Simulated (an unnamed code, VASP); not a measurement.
Pd4Pt: VASP beside the unnamed code

The input INCAR:

```
SYSTEM = Pd4Pt
PREC = Accurate
ENCUT = 520
EDIFF = 1E-6
ISMEAR = 0
SIGMA = 0.1
LREAL = .False.
LASPH = .True.
NELM = 150
ALGO = Normal
ISIF = 2
LWAVE = .False.
LCHARG = .False.
ISPIN = 2
MAGMOM = 1 1 1 1 0
LORBIT = 11
LMAXMIX = 4
GGA = PE
NBANDS = 37
```

KPOINTS

```
regular mesh
0
Gamma
  6 6 6
  0 0 0
```

File POSCAR:

```
Pd4Pt
1.0
   -3.2320293030      3.2320293030      1.9675720844
    3.2320293030     -3.2320293030      1.9675720844
    3.2320293030      3.2320293030     -1.9675720844
Pd Pt
4 1
Direct
    0.0000000000      0.2914230846      0.2914230846
    0.0000000000      0.7085769154      0.7085769154
    0.2914230846      0.0000000000      0.2914230846
    0.7085769154      0.0000000000      0.7085769154
    0.5000000000      0.5000000000      0.0000000000
```

Input for the unnamed code:

```yaml
crystal:
  lattice:
    - [-3.232029303, 3.232029303, 1.9675720844]
    - [3.232029303, -3.232029303, 1.9675720844]
    - [3.232029303, 3.232029303, -1.9675720844]
  atoms:
    - { symbol: Pd, position: [0.0, 0.2914230846, 0.2914230846], spin: 1.0 }
    - { symbol: Pd, position: [0.0, 0.7085769154, 0.7085769154], spin: 1.0 }
    - { symbol: Pd, position: [0.2914230846, 0.0, 0.2914230846], spin: 1.0 }
    - { symbol: Pd, position: [0.7085769154, 0.0, 0.7085769154], spin: 1.0 }
    - { symbol: Pt, position: [0.5, 0.5, 0.0] }
basis:
  ecutwfc: 420
kpoints:
  mp_grid: { grid: [6, 6, 6] }
hamiltonian:
  xc: pbe
scf:
  occupations: { method: gaussian, width: 0.1 }
  lower_state_search: "off"
output:
  forces: true
  stress: true
  eigenvalues: true
  populations: true
magnetization:
  spin_polarized: true
```

Alike in both runs: task single point; functional PBE; k mesh 6 × 6 × 6; occupations gaussian, width 0.1 eV; collinear spin.

|  | VASP | unnamed code |
| --- | --- | --- |
| version | VASP 6.6.1 | unnamed code |
| potentials or method | VASP PAW PBE potentials, release 64 (Pd, Pt) | scalar-relativistic, plane waves, PAW |
| plane-wave cutoff (eV) | 520 | 420 |
| valence electrons in the cell | 50 | 90 |

The unnamed code gave:

```
gap on the k mesh at the Fermi level (eV)                     : none
pressure (GPa)                                                : -0.1
traceless stress, the component that is largest in VASP (GPa) : -0.06
rms of the force components (eV/Å)                            : 0.027
net moment per atom (μB)                                      : 0.00
```

**Question.** Which values does VASP return?

**Answer.** gap on the k mesh at the Fermi level (eV): none; pressure (GPa): -0.5; traceless stress, the component that is largest in VASP (GPa): -0.06; rms of the force components (eV/Å): 0.029; net moment per atom (μB): 0.00.

Atom by atom the forces differ by 0.002 eV/Å (rms over components). A gap of «none» marks a metal or a gap that the smearing closes. The functional is the same, so the differences come from potentials, cutoffs and numerics. VASP's potentials hold 50 valence electrons a cell and the unnamed code's 90, so a difference there can come from the potentials and not from the codes. The unnamed code's warnings: seeded moment not kept.

Neither program's run includes spin-orbit coupling.

Run times:

|  | VASP | unnamed code |
| --- | --- | --- |
| wall time | not given | 18 s |
| run on | 1 core | 1 thread |
| processor | Intel Xeon 6975P-C (Granite Rapids) | Intel Xeon Platinum 8488C (Sapphire Rapids) |
| launch command | `mpirun -np 1 vasp_std > vasp.out` | `dft run input.yaml --threads 1 --pin off --max-ram 2560MiB --backend cpu --events-out ev --progress --plain --runs-dir out` |

Each time is that of a single run on a shared host, so it is rough. A time includes anything else that the run computed. The unnamed code was a development build.
